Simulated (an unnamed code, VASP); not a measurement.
## Two plane-wave programs on TiAl

```xyz
6
Lattice="0.0000 -3.1561 0.0000 0.0000 0.0000 -3.1561 9.4682 -0.5260 -0.5260" Properties=species:S:1:pos:R:3 pbc="T T T"
Ti    7.1012    0.0000    0.0000
Ti    0.7890    0.0000    0.0000
Ti    3.9451    0.0000    0.0000
Al    8.6792   -1.5780   -1.5780
Al    2.3671   -1.5780   -1.5780
Al    5.5231   -1.5780   -1.5780
```

Alike in both runs: task single point; functional PBEsol; k mesh 14 × 14 × 5; occupations gaussian, width 0.15 eV; no spin polarisation.

```csv
,VASP,unnamed code
version,VASP 6.6.1,unnamed code
potentials or method,"VASP PAW PBE potentials, release 64 (Ti_sv, Al)","scalar-relativistic, plane waves, PAW"
plane-wave cutoff (eV),520,520
valence electrons in the cell,45,45
```

```tsv
	VASP	unnamed code	unnamed code less VASP
gap on the k mesh at the Fermi level (eV)	none	none	-
pressure (GPa)	4.0	3.9	-0.10
traceless stress, the component that is largest in VASP (GPa)	6.99	6.99	-0.001
rms of the force components (eV/Å)	1.499	1.500	+0.0001
```

VASP's potentials were made for PBE, not for PBEsol, and the unnamed code warns of the same on its side. Atom by atom the forces differ by 0.001 eV/Å (rms over components). A gap of «none» marks a metal or a gap that the smearing closes.

Cost of the runs:

|  | VASP | unnamed code |
| --- | --- | --- |
| wall time | not given | 57 s |
| run on | 1 core | 2 threads |
| processor | AMD EPYC 7R43 (Zen 3) | Arm Neoverse V1 |
| launch command | `mpirun -np 1 vasp_std > vasp.out` | `dft run input.yaml --threads 2 --pin off --max-ram 4096MiB --backend cpu --events-out ev --progress --plain --runs-dir out` |

Each time is that of a single run on a shared host, so it is rough. A time includes anything else that the run computed. The unnamed code was a development build. These times show the scale of the cost.
